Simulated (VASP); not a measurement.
A run of VASP 6.6.1:

File INCAR:

```
SYSTEM = AlP
PREC     = Accurate       ! precision mode
ENCUT    = 500            ! plane-wave cutoff, eV
EDIFF    = 1E-6           ! SCF threshold, eV
ISMEAR   = 0              ! smearing method
SIGMA    = 0.01           ! smearing width, eV
LREAL    = .False.        ! projectors in reciprocal space
LASPH    = .True.         ! aspherical terms in the spheres
NELM     = 120            ! most SCF steps
ALGO     = Normal         ! electronic algorithm
ISIF     = 2              ! what is computed and relaxed
LWAVE    = .False.        ! write WAVECAR
LCHARG   = .False.        ! write CHGCAR
GGA      = PE             ! functional
NBANDS   = 11             ! bands
GGA_COMPAT= .False.
```

Contents of KPOINTS:

```
regular mesh
0
Gamma
  2 2 2
  0 0 0
```

Contents of POSCAR:

```
AlP
1.0
    0.0000000000      2.5806706200      2.5806706200
    2.5806706200      0.0000000000      2.5806706200
    2.5806706200      2.5806706200      0.0000000000
Al P
1 1
Direct
    0.0000000000      0.0000000000      0.0000000000
    0.2500000000      0.2500000000      0.2500000000
```

Potentials or basis: VASP PAW PBE potentials, release 64 (Al, P).

The run is started by

```sh
$ cat potpaw_PBE.64/Al/POTCAR potpaw_PBE.64/P/POTCAR > POTCAR
$ mpirun -np 1 vasp_std > vasp.out
```

Hardware: 1 thread of AMD EPYC 7R43 64-Core Processor (Zen 3), with other jobs on the host.

**Question.** Estimate the wall time of this run.

**Answer.** Wall time 2.8 s on 1 thread of AMD EPYC 7R43 64-Core Processor (Zen 3), with other jobs on the host, peak memory 0.1 GiB. Counts: scf iterations 13, k points 3.
